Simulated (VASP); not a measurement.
Wanted: the native input for a VASP 6.6.1 run.

* Task: single point
* Functional: PBE
* Dispersion: D3(BJ)
* Potentials or basis: VASP PAW PBE potentials, release 64 (B, N)
* Cutoff: 600 eV
* k mesh: 12 × 12 × 4
* Occupations: gaussian, width 0.02 eV
* Spin: no spin polarisation
* Dipole correction: no
* Further INCAR settings: ALGO = Normal; EDIFF = 1e-06; NBANDS = 16

The structure of BN lies in POSCAR:

```
BN
1.0
    2.5041381087      0.0000000000      0.0000000000
   -1.2520690543      2.1686472167      0.0000000000
    0.0000000000      0.0000000000      6.4293462896
B N
2 2
Direct
    0.3333333333      0.6666666667      0.2500000000
    0.6666666667      0.3333333333      0.7500000000
    0.3333333333      0.6666666667      0.7500000000
    0.6666666667      0.3333333333      0.2500000000
```

The input as run:

INCAR

```
PREC = Accurate
ENCUT = 600
EDIFF = 1E-6
ISMEAR = 0
SIGMA = 0.02
LREAL = F
LASPH = T
NELM = 120
ALGO = Normal
ISIF = 2
LWAVE = F
LCHARG = T
GGA = PE
IVDW = 12
LELF = T
LVHAR = T
NBANDS = 16
GGA_COMPAT = F
```

KPOINTS

```
regular mesh
0
Gamma
  12 12 4
```

Potentials or basis: VASP PAW PBE potentials, release 64 (B, N).

The run is started by

```bash
$ cat potpaw_PBE.64/B/POTCAR potpaw_PBE.64/N/POTCAR > POTCAR
$ mpirun -np 1 vasp_std > vasp.out
```

It gave:

The pressure is 0.9 GPa. The band gap on the k mesh is 4.20 eV (least direct gap 4.58 eV) and the dispersion energy per atom is -0.147 eV.

Run time: 24 s on 1 thread of Intel Xeon 8481C, on a shared host, peak memory 0.18 GiB.
